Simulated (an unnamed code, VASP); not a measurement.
Al12H: VASP beside the unnamed code

Contents of INCAR:

```
ALGO = Normal ; DIPOL = 0.5 0.5 0.304
EDIFF = 1E-6 ; ENCUT = 520
GGA = PS ; IDIPOL = 3
ISIF = 2 ; ISMEAR = 0
LASPH = T ; LCHARG = F
LDIPOL = T ; LREAL = F
LWAVE = F ; NBANDS = 30
NELM = 80 ; PREC = Accurate
SIGMA = 0.1
```

KPOINTS

```
k-points
0
Gamma
  5 5 1
```

The input POSCAR:

```
Al12H
1.0
    5.6788540124      0.0000000000      0.0000000000
    0.0000000000      5.6788540124      0.0000000000
    0.0000000000      0.0000000000     21.1413451746
Al H
12 1
Direct
    0.2500000000      0.2500000000      0.1892027195
    0.2500000000      0.7500000000      0.1892027195
    0.7500000000      0.2500000000      0.1892027195
    0.7500000000      0.7500000000      0.1892027195
    0.0000000000      0.0000000000      0.2870821533
    0.0000000000      0.5000000000      0.2870821533
    0.5000000000      0.0000000000      0.2870821533
    0.5000000000      0.5000000000      0.2870821533
    0.2500000000      0.2500000000      0.3850911618
    0.2500000000      0.7500000000      0.3850911618
    0.7500000000      0.2500000000      0.3850911618
    0.7500000000      0.7500000000      0.3850911618
    0.5000000000      0.5000000000      0.5066539090
```

Input for the unnamed code:

```yaml
crystal:
  lattice:
    - [5.6788540124, 0.0, 0.0]
    - [0.0, 5.6788540124, 0.0]
    - [0.0, 0.0, 21.1413451746]
  atoms:
    - { symbol: Al, position: [0.25, 0.25, 0.1892027195] }
    - { symbol: Al, position: [0.25, 0.75, 0.1892027195] }
    - { symbol: Al, position: [0.75, 0.25, 0.1892027195] }
    - { symbol: Al, position: [0.75, 0.75, 0.1892027195] }
    - { symbol: Al, position: [0.0, 0.0, 0.2870821533] }
    - { symbol: Al, position: [0.0, 0.5, 0.2870821533] }
    - { symbol: Al, position: [0.5, 0.0, 0.2870821533] }
    - { symbol: Al, position: [0.5, 0.5, 0.2870821533] }
    - { symbol: Al, position: [0.25, 0.25, 0.3850911618] }
    - { symbol: Al, position: [0.25, 0.75, 0.3850911618] }
    - { symbol: Al, position: [0.75, 0.25, 0.3850911618] }
    - { symbol: Al, position: [0.75, 0.75, 0.3850911618] }
    - { symbol: H, position: [0.5, 0.5, 0.506653909] }
basis:
  ecutwfc: 420
kpoints:
  mp_grid: { grid: [5, 5, 1] }
hamiltonian:
  xc: pbesol
scf:
  occupations: { method: gaussian, width: 0.1 }
output:
  forces: true
  eigenvalues: true
efield:
  axis: 3
  dipole_correction: true
  ramp_width: 0.04
```

Alike in both runs: task single point; functional PBEsol; k mesh 5 × 5 × 1; occupations gaussian, width 0.1 eV; no spin polarisation.

|  | VASP | unnamed code |
| --- | --- | --- |
| version | VASP 6.6.1 | unnamed code |
| potentials or method | VASP PAW PBE potentials, release 64 (Al, H) | scalar-relativistic, plane waves, PAW |
| plane-wave cutoff (eV) | 520 | 420 |
| valence electrons in the cell | 37 | 37 |

|  | VASP | unnamed code | unnamed code less VASP |
| --- | --- | --- | --- |
| gap on the k mesh at the Fermi level (eV) | none | none | - |
| rms of the force components (eV/Å) | 0.198 | 0.198 | -0.0002 |

VASP's potentials were made for PBE, not for PBEsol. Atom by atom the forces differ by 0.001 eV/Å (rms over components). A gap of «none» marks a metal or a gap that the smearing closes.

Run times:

|  | VASP | unnamed code |
| --- | --- | --- |
| wall time | not given | 10 s |
| run on | 1 core | 1 thread |
| processor | Intel Xeon Platinum 8559C (Emerald Rapids) | Intel Xeon Platinum 8259CL (Skylake/Cascade Lake) |
| launch command | `mpirun -np 1 vasp_std > vasp.out` | `dft run input.yaml --threads 1 --pin off --max-ram 3072MiB --backend cpu --events-out ev --progress --plain --runs-dir out` |

Each time is that of a single run on a host shared with other jobs, which can slow it. A run may also have computed things that aren't shown. The unnamed code was a development build. These times show the scale of the cost.
